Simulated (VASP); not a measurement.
Here is a VASP 6.6.1 calculation.

The input INCAR:

```
PREC = Accurate
ENCUT = 520
EDIFF = 1E-6
ISMEAR = 0
SIGMA = 0.02
LREAL = False
LASPH = True
NELM = 120
ALGO = Normal
ISIF = 2
LWAVE = False
LCHARG = False
LDIPOL = True
IDIPOL = 3
DIPOL = 0.5 0.5 0.500
GGA = PE
IVDW = 12
NBANDS = 11
GGA_COMPAT = False
NELMDL = -8
```

KPOINTS

```
regular mesh
0
Gamma
  9 9 1
```

Contents of POSCAR:

```
SiC
1.0
    2.9760000000      0.0000000000      0.0000000000
   -1.4880000000      2.5772916017      0.0000000000
    0.0000000000      0.0000000000     28.0000000000
C Si
1 1
Direct
    0.3333333333      0.6666666667      0.5178571429
    0.6666666667      0.3333333333      0.4821428571
```

Potentials or basis: VASP PAW PBE potentials, release 64 (C, Si).

The run is started by

```bash
$ cat potpaw_PBE.64/C/POTCAR potpaw_PBE.64/Si/POTCAR > POTCAR
$ mpirun -np 1 vasp_std > vasp.out
```

(1) Estimate the band gap on the k mesh.

(2) What does it give for the dispersion energy per atom?

(3) What does it give for the largest force?

## Answers

(1) zero (bands 4 and 5 overlap by 1.03 eV).

(2) -0.128 eV.

(3) 5.382 eV/Å.

Timing: the PBE+D3(BJ) single point behind this (2 atoms in its input) took 41 s (wall time) on one MPI rank of Intel Xeon Platinum 8559C (Emerald Rapids). The host was shared, so the time is rough.
